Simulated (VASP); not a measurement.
# Sn2C (P6/mmm) in VASP: single point with PBE

Aim: the single point of Sn2C with PBE.

Everything below comes from runs of VASP 6.6.1. Logs are shortened: lines on timing, memory, paths and dates and some standing lists are left out, and cuts for length are marked.

### Step 1. The cell of the first run

It takes space group P6/mmm (No. 191, hexagonal). Conventional cell: a = 3.255 Å, b = 3.255 Å, c = 7.495 Å, α = 90.00°, β = 90.00°, γ = 120.00°. Sn (site symmetry 6mm) has 1 C at 2.12 Å within 2.8 Å. C (site symmetry 6/mmm) has 2 Sn at 2.12 Å within 2.8 Å.

The cell was generated, and may not be a known phase.

### Step 2. Single point, PBE

Input file INCAR:

```
  ALGO = Normal
  EDIFF = 1E-6
  ENCUT = 600
  GGA = PE
  GGA_COMPAT = F
  ISIF = 2
  ISMEAR = 0
  LASPH = T
  LCHARG = F
  LREAL = F
  LWAVE = F
  NBANDS = 23
  NELM = 120
  PREC = Accurate
  SIGMA = 0.2
```

Input file KPOINTS:

```
k-points
0
Gamma
  6 6 3
```

Input file POSCAR:

```
Sn2C
1.0
    3.2550738065      0.0000000000      0.0000000000
   -1.6275369032      2.8189766076      0.0000000000
    0.0000000000      0.0000000000      7.4952779888
Sn C
2 1
Direct
    0.0000000000      0.0000000000      0.7834056088
    0.0000000000      0.0000000000      0.2165943912
    0.0000000000      0.0000000000      0.5000000000
```

Potentials or basis: VASP PAW PBE potentials, release 64 (Sn_d, C).

Started as:

```bash
$ cat potpaw_PBE.64/Sn_d/POTCAR potpaw_PBE.64/C/POTCAR > POTCAR
$ mpirun -np 1 vasp_std > vasp.out
```

OUTCAR:

```text
EDIFF = 1E-6
   ENCUT = 600
   GGA = PE
   ISIF = 2
   ISMEAR = 0
   LASPH = T
   LREAL = F
   NELM = 120
   PREC = Accurate

 ion  position               nearest neighbor table
   1  0.000  0.000  0.783-   3 2.12   2 3.25
   2  0.000  0.000  0.217-   3 2.12   1 3.25
   3  0.000  0.000  0.500-   1 2.12   2 2.12

  LATTYP: Found a hexagonal cell.
 ALAT       =     3.2550738065
 C/A-ratio  =     2.3026445587

  Lattice vectors:

 A1 = (   3.2550738065,   0.0000000000,   0.0000000000)
 A2 = (  -1.6275369032,   2.8189766076,   0.0000000000)
 A3 = (   0.0000000000,   0.0000000000,   7.4952779888)

Analysis of symmetry for initial positions (statically):
=====================================================================
 Subroutine PRICEL returns:
 Original cell was already a primitive cell.

 Routine SETGRP: Setting up the symmetry group for a
 hexagonal supercell.

 Subroutine GETGRP returns: Found 24 space group operations
 (whereof 24 operations were pure point group operations)
 out of a pool of 24 trial point group operations.

The static configuration has the point symmetry D_6h.

Analysis of symmetry for dynamics (positions and initial velocities):
=====================================================================
 Subroutine PRICEL returns:
 Original cell was already a primitive cell.

 Routine SETGRP: Setting up the symmetry group for a
 hexagonal supercell.

 Subroutine GETGRP returns: Found 24 space group operations
 (whereof 24 operations were pure point group operations)
 out of a pool of 24 trial point group operations.

The dynamic configuration has the point symmetry D_6h.

 Subroutine INISYM returns: Found 24 space group operations
 (whereof 24 operations are pure point group operations),
 and found     1 'primitive' translations

----------------------------------------------------------------------------------------

                                     Primitive cell

  volume of cell :      68.7765

  direct lattice vectors                    reciprocal lattice vectors
     3.255073806  0.000000000  0.000000000     0.307212696  0.177369333  0.000000000
    -1.627536903  2.818976608  0.000000000     0.000000000  0.354738666  0.000000000
     0.000000000  0.000000000  7.495277989     0.000000000  0.000000000  0.133417333

  length of vectors
     3.255073806  3.255073806  7.495277989     0.354738666  0.354738666  0.133417333

  position of ions in fractional coordinates (direct lattice)
     0.000000000  0.000000000  0.783405609
     0.000000000  0.000000000  0.216594391
     0.000000000  0.000000000  0.500000000

  ion indices of the primitive-cell ions
   primitive index   ion index
                 1           1
                 2           2
                 3           3

----------------------------------------------------------------------------------------

 KPOINTS: k-points

Automatic generation of k-mesh.
 Grid dimensions read from file:
 generate k-points for:    6    6    3

 Generating k-lattice:

  Cartesian coordinates                     Fractional coordinates (reciprocal lattice)
     0.051202116  0.029561555  0.000000000     0.166666667  0.000000000  0.000000000
     0.000000000  0.059123111  0.000000000     0.000000000  0.166666667  0.000000000
     0.000000000  0.000000000  0.044472444     0.000000000  0.000000000  0.333333333

  Length of vectors
     0.059123111  0.059123111  0.044472444

  Shift w.r.t. Gamma in fractional coordinates (k-lattice)
     0.000000000  0.000000000  0.000000000

 Subroutine IBZKPT returns following result:
 ===========================================

 Found     14 irreducible k-points:

 Following reciprocal coordinates:
            Coordinates               Weight
  0.000000  0.000000  0.000000      1.000000
  0.166667  0.000000  0.000000      6.000000
  0.333333  0.000000  0.000000      6.000000
  0.500000  0.000000  0.000000      3.000000
  0.166667  0.166667  0.000000      6.000000
  0.333333  0.166667  0.000000     12.000000
  0.333333  0.333333  0.000000      2.000000
  0.000000  0.000000  0.333333      2.000000
  0.166667  0.000000  0.333333     12.000000
  0.333333  0.000000  0.333333     12.000000
  0.500000  0.000000  0.333333      6.000000
  0.166667  0.166667  0.333333     12.000000
  0.333333  0.166667  0.333333     24.000000
  0.333333  0.333333  0.333333      4.000000
   k-points           NKPTS =     14   k-points in BZ     NKDIM =     14   number of bands    NBANDS=     23
   number of dos      NEDOS =    301   number of ions     NIONS =      3
   total plane-waves  NPLWV =  47040
   dimension x,y,z NGX =    28 NGY =   28 NGZ =   60
   dimension x,y,z NGXF=    56 NGYF=   56 NGZF=  120
   ions per type =               2   1
   NGX,Y,Z   is equivalent  to a cutoff of  14.30, 14.30, 13.31 a.u.
   NGXF,Y,Z  is equivalent  to a cutoff of  28.60, 28.60, 26.62 a.u.
 SYSTEM =  unknown system
   PREC   = accura    normal or accurate (medium, high low for compatibility)
   ISTART =      0    job   : 0-new  1-cont  2-samecut
   ICHARG =      2    charge: 1-file 2-atom 10-const
   ISPIN  =      1    spin polarized calculation?
   LNONCOLLINEAR =      F non collinear calculations
   LSORBIT =      F    spin-orbit coupling
   LASPH  =      T    aspherical Exc in radial PAW
   ENCUT  =  600.0 eV  44.10 Ry    6.64 a.u.   6.50  6.50 14.97*2*pi/ulx,y,z
   NELM   =    120;   NELMIN=  2; NELMDL= -5     # of ELM steps
   EDIFF  = 0.1E-05   stopping-criterion for ELM
   LREAL  =      F    real-space projection
   EDIFFG = 0.1E-04   stopping-criterion for IOM
   NSW    =      0    number of steps for IOM
   IBRION =     -1    ionic relax: 0-MD 1-quasi-New 2-CG
   NFREE  =      0    steps in history (QN), initial steepest desc. (CG)
   ISIF   =      2    stress and relaxation
   ISYM   =      2    0-nonsym 1-usesym 2-fastsym
   POTIM  = 0.5000    time-step for ionic-motion
   TEBEG  =    0.0;   TEEND  =   0.0 temperature during run
   PSTRESS=    0.0 pullay stress
   NELECT =      32.0000    total number of electrons
   NUPDOWN=      -1.0000    fix difference up-down
   EMIN   =  10.00;   EMAX   =-10.00  energy-range for DOS
   EFERMI =   0.00;   METHOD = LEGACY
   ISMEAR =     0;   SIGMA  =   0.20  broadening in eV -4-tet -1-fermi 0-gaus
   EFERMI_NEDOS =   21; number of points for ismear=-14 and -15
   IALGO  =     38    algorithm
   IMIX   =      4    mixing-type and parameters
     AMIX     =   0.40;   BMIX     =  1.00
     AMIX_MAG =   1.60;   BMIX_MAG =  1.00
  volume/ion in A,a.u.               =      22.93       154.71
  Fermi-wavevector in a.u.,A,eV,Ry     =   1.268561  2.397233 21.895146  1.609248
  Thomas-Fermi vector in A             =   2.401650
   LORBIT       =      0    0 simple, 1 ext, 2 COOP (PROOUT), +10 PAW based schemes
   GGA     = PE    functional components
   LHFCALC =     F    Hartree Fock is set to
   AEXX    =    0.0000 exact exchange contribution
   IVDW    =     0    specifies the selected vdW correction
   LEPSILON=     F    determine dielectric tensor
   LRPA    =     F    only Hartree local field effects (RPA)
 non-spin polarized calculation
 Gauss-broadening in eV      SIGMA  =   0.20
  energy-cutoff  :      600.00
  volume of cell :       68.78
 maximum number of plane-waves:      2328
 NGX is ok and might be reduce to    28

 number of electron      31.9999994 magnetization

 Free energy of the ion-electron system (eV)
  ---------------------------------------------------
  ext. energy  EPLUGINS =         0.00000000
  ---------------------------------------------------
  free energy    TOTEN  =       -12.36720894 eV

  energy without entropy =      -12.33596936  energy(sigma->0) =      -12.35158915

 E-fermi :   6.3828     XC(G=0):  -9.9925

 val. band max:        6.1788702624   @ k =   0.1667   0.0000   0.0000
 cond. band min:       6.4083403628   @ k =   0.1667   0.0000   0.3333
 fundamental gap:      0.2294701004
 Fermi energy:         6.3827763703

 k-point     1 :       0.0000    0.0000    0.0000
  band No.  band energies     occupation
      1     -15.2001      2.00000
      2     -15.1534      2.00000
      3     -15.1534      2.00000
      4     -15.1495      2.00000
      5     -15.1495      2.00000
      6     -15.0882      2.00000
[... 15 lines left out ...]
     22      14.9318      0.00000
     23      15.2449      0.00000

 k-point     2 :       0.1667    0.0000    0.0000
  band No.  band energies     occupation
      1     -15.1875      2.00000
      2     -15.1614      2.00000
      3     -15.1469      2.00000
      4     -15.1062      2.00000
      5     -15.1028      2.00000
      6     -15.0542      2.00000
[... 15 lines left out ...]
     22      14.1641      0.00000
     23      15.3975      0.00000

 k-point     3 :       0.3333    0.0000    0.0000
  band No.  band energies     occupation
      1     -15.2134      2.00000
      2     -15.1934      2.00000
      3     -15.0846      2.00000
      4     -15.0305      2.00000
      5     -15.0105      2.00000
      6     -15.0080      2.00000
[... 15 lines left out ...]
     22      13.9653      0.00000
     23      14.2514      0.00000

 k-point     4 :       0.5000    0.0000    0.0000
  band No.  band energies     occupation
      1     -15.2295      2.00000
      2     -15.2104      2.00000
      3     -15.0559      2.00000
      4     -15.0510      2.00000
      5     -15.0090      2.00000
      6     -14.9765      2.00000
[... 15 lines left out ...]
     22      12.6386      0.00000
     23      13.8531      0.00000

 k-point     5 :       0.1667    0.1667    0.0000
  band No.  band energies     occupation
      1     -15.1596      2.00000
      2     -15.1550      2.00000
      3     -15.1483      2.00000
      4     -15.0760      2.00000
      5     -15.0340      2.00000
      6     -15.0128      2.00000
[... 174 lines left out ...]
 k-point    12 :       0.1667    0.1667    0.3333
  band No.  band energies     occupation
      1     -15.1594      2.00000
      2     -15.1552      2.00000
      3     -15.1354      2.00000
      4     -15.0814      2.00000
      5     -15.0309      2.00000
      6     -15.0087      2.00000
[... 15 lines left out ...]
     22      13.2991      0.00000
     23      16.2108      0.00000

 k-point    13 :       0.3333    0.1667    0.3333
  band No.  band energies     occupation
      1     -15.1717      2.00000
      2     -15.1584      2.00000
      3     -15.0636      2.00000
      4     -15.0379      2.00000
      5     -15.0145      2.00000
      6     -15.0026      2.00000
[... 15 lines left out ...]
     22      13.0452      0.00000
     23      15.0151      0.00000

 k-point    14 :       0.3333    0.3333    0.3333
  band No.  band energies     occupation
      1     -15.0664      2.00000
      2     -15.0664      2.00000
      3     -15.0644      2.00000
      4     -15.0627      2.00000
      5     -15.0627      2.00000
      6     -15.0197      2.00000
[... 15 lines left out ...]
     22      12.8288      0.00000
     23      13.1906      0.00000

------------------------ aborting loop because EDIFF is reached ----------------------------------------

  FORCE on cell =-STRESS in cart. coord.  units (eV):
  Direction    XX          YY          ZZ          XY          YZ          ZX
  --------------------------------------------------------------------------------------
  -------------------------------------------------------------------------------------
  Total       -0.0799987     -0.0799987      0.0501548     -0.0000000      0.0000000      0.0000000
  in kB       -1.8636036     -1.8636036      1.1683776     -0.0000000      0.0000000      0.0000000
  external PRESSURE =      -0.8529432 kB  Pullay stress =       0.0000000 kB

 VOLUME and BASIS-vectors are now :
 -----------------------------------------------------------------------------
  energy-cutoff  :      600.00
  volume of cell :       68.78
      direct lattice vectors                 reciprocal lattice vectors
     3.255073806  0.000000000  0.000000000     0.307212696  0.177369333  0.000000000
    -1.627536903  2.818976608  0.000000000     0.000000000  0.354738666  0.000000000
     0.000000000  0.000000000  7.495277989     0.000000000  0.000000000  0.133417333

 POSITION                                       TOTAL-FORCE (eV/Angst)
 -----------------------------------------------------------------------------------
      0.00000      0.00000      5.87184        -0.000000      0.000000      0.000640
      0.00000      0.00000      1.62344         0.000000     -0.000000     -0.000640
      0.00000      0.00000      3.74764         0.000000      0.000000      0.000000
 -----------------------------------------------------------------------------------
    total drift:                               -0.000000     -0.000000      0.000000

  FREE ENERGIE OF THE ION-ELECTRON SYSTEM (eV)
  ---------------------------------------------------
  free  energy   TOTEN  =       -12.3672089428 eV

  energy  without entropy=      -12.3359693624  energy(sigma->0) =      -12.35158915
```

It took 26 s on 1 thread of Intel Xeon 8481C, shared host; peak memory 0.21 GiB.

What came out:

* Free energy: -12.3672 eV
* Pressure: -0.1 GPa
* Band gap on the k mesh: zero (bands 16 and 17 overlap by 2.99 eV)

Caveat: the k points lie up to 0.37 Å⁻¹ apart, too coarse for converged energies and pressures of a metal; spin-orbit coupling is left out, which moves the levels of the heavy elements.

The gap in the log of VASP goes by the Fermi energy; the results here count the filled bands.